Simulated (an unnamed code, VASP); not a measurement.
# AlP3 in VASP and in the unnamed code

```
Al P
1.0
     4.38460    0.00000    0.00000
     0.00000    4.38460    0.00000
     0.00000    0.00000    4.38460
Al P
1 3
Direct
  0.00000 0.00000 0.00000
  0.50000 0.00000 0.00000
  0.00000 0.50000 0.00000
  0.00000 0.00000 0.50000
```

Alike in both runs: task single point; functional PBE; k mesh 4 × 4 × 4; occupations gaussian, width 0.1 eV; no spin polarisation.

|  | VASP | unnamed code |
| --- | --- | --- |
| version | VASP 6.6.1 | unnamed code |
| potentials or method | VASP PAW PBE potentials, release 64 (Al, P) | scalar-relativistic, plane waves, PAW |
| plane-wave cutoff (eV) | 500 | 420 |
| valence electrons in the cell | 18 | 18 |

VASP gave:

- gap on the k mesh at the Fermi level (eV): none
- pressure (GPa): 12.5

Estimate the unnamed code's values.

gap on the k mesh at the Fermi level (eV): none; pressure (GPa): 12.6.

A gap of «none» marks a metal or a gap that the smearing closes. The functional is the same, so the differences come from potentials, cutoffs and numerics.
